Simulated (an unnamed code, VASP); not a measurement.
**AgPtC2N2: VASP beside the unnamed code**

```xyz
6
Lattice="-1.5292 2.7946 5.1305 1.5292 -2.7946 5.1305 1.5292 2.7946 -5.1305" Properties=species:S:1:pos:R:3 pbc="T T T"
Ag    0.0000    0.0000    0.0000
Pt    0.0000    0.0000    5.1305
C     0.0000    0.0000    8.2310
C     0.0000    0.0000    2.0299
N     0.0000    0.0000    7.0682
N     0.0000    0.0000    3.1927
```

Alike in both runs: functional PBE; k mesh 14 × 14 × 14; occupations gaussian, width 0.1 eV; no spin polarisation.

The unnamed code relaxed the structure, and its values are those at the end. VASP's run is a single point on that final structure, the one shown.

|  | VASP | unnamed code |
| --- | --- | --- |
| version | VASP 6.6.1 | unnamed code |
| potentials or method | VASP PAW PBE potentials, release 64 (Ag, Pt, C, N) | scalar-relativistic, plane waves, PAW |
| plane-wave cutoff (eV) | 600 | 420 |
| valence electrons in the cell | 39 | 55 |

The unnamed code gave:

| Property | Result |
| --- | --- |
| gap on the k mesh at the Fermi level (eV) | none |
| pressure (GPa) | 0.0 |
| rms of the force components (eV/Å) | 0.000 |

Problem. Estimate VASP's values.

Solution. gap on the k mesh at the Fermi level (eV): none; pressure (GPa): 0.3; rms of the force components (eV/Å): 0.177.

A gap of «none» marks a metal or a gap that the smearing closes. One of these differences is far larger than is usual between the two programs; its cause wasn't traced. VASP's potentials hold 39 valence electrons a cell and the unnamed code's 55, so a difference there can come from the potentials and not from the codes.

Spin-orbit coupling is off throughout. Noted on VASP's run: the standard files for N, O and F lose accuracy on very short bonds.

Run times:

|  | VASP | unnamed code |
| --- | --- | --- |
| wall time | not given | 129 s |
| run on | 1 core | 1 thread |
| processor | virtual AMD Turin | AMD EPYC 9R45 (Zen 5) |
| launch command | `mpirun -np 1 vasp_std > vasp.out` | `dft run input.yaml --threads 1 --pin off --max-ram 2560MiB --backend cpu --events-out ev --progress --plain --runs-dir out` |

Each time is that of a single run on a shared host, so it is rough. The unnamed code's time covers its whole relaxation, of 7 steps. The unnamed code was a development build. These times show the scale of the cost.
